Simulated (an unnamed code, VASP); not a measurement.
**Two plane-wave programs on TaGe3Ru**

```
Ta Ge Ru
1.0
     3.69694    0.00000    0.00000
     0.00000    3.69694    0.00000
     0.00000    0.00000    6.83517
Ta Ge Ru
1 3 1
Direct
  0.50000 0.50000 0.52926
  0.50000 0.00000 0.22668
  0.00000 0.50000 0.22668
  0.00000 0.00000 0.63457
  0.00000 0.00000 0.99102
```

Change from the starting cell: species swapped into the SmSiPt3 type (P4mm, No. 99).

Alike in both runs: task relaxation of cell and atoms; functional PBE; k mesh 10 × 10 × 6; occupations gaussian, width 0.1 eV; no spin polarisation.

|  | VASP | unnamed code |
| --- | --- | --- |
| version | VASP 6.6.1 | unnamed code |
| potentials or method | VASP PAW PBE potentials, release 64 (Ta_pv, Ge_d, Ru_pv) | scalar-relativistic, plane waves, PAW |
| plane-wave cutoff (eV) | 500 | 420 |
| valence electrons in the cell | 67 | 71 |

|  | VASP | unnamed code | unnamed code less VASP |
| --- | --- | --- | --- |
| gap on the k mesh at the Fermi level, each at its own relaxed structure (eV) | none | none | - |
| relaxed volume (Å³/atom) | 18.72 | 18.71 | -0.011 |
| relaxed length of the cell vector where the two differ most in proportion (Å) | 6.901 | 6.897 | -0.0040 |

A gap of «none» marks a metal or a gap that the smearing closes. VASP's potentials hold 67 valence electrons a cell and the unnamed code's 71, so a difference there can come from the potentials and not from the codes.

Neither program's run includes spin-orbit coupling.

How long it took:

- unnamed code: 194 s of wall time on 1 thread of an Arm Neoverse V1, started by `dft run input.yaml --threads 1 --pin off --max-ram 2560MiB --backend cpu --events-out ev --progress --plain --runs-dir out`.

Each time is that of a single run on a shared host, so it is rough. The unnamed code's time covers its whole relaxation, of 5 steps. The unnamed code was a development build.
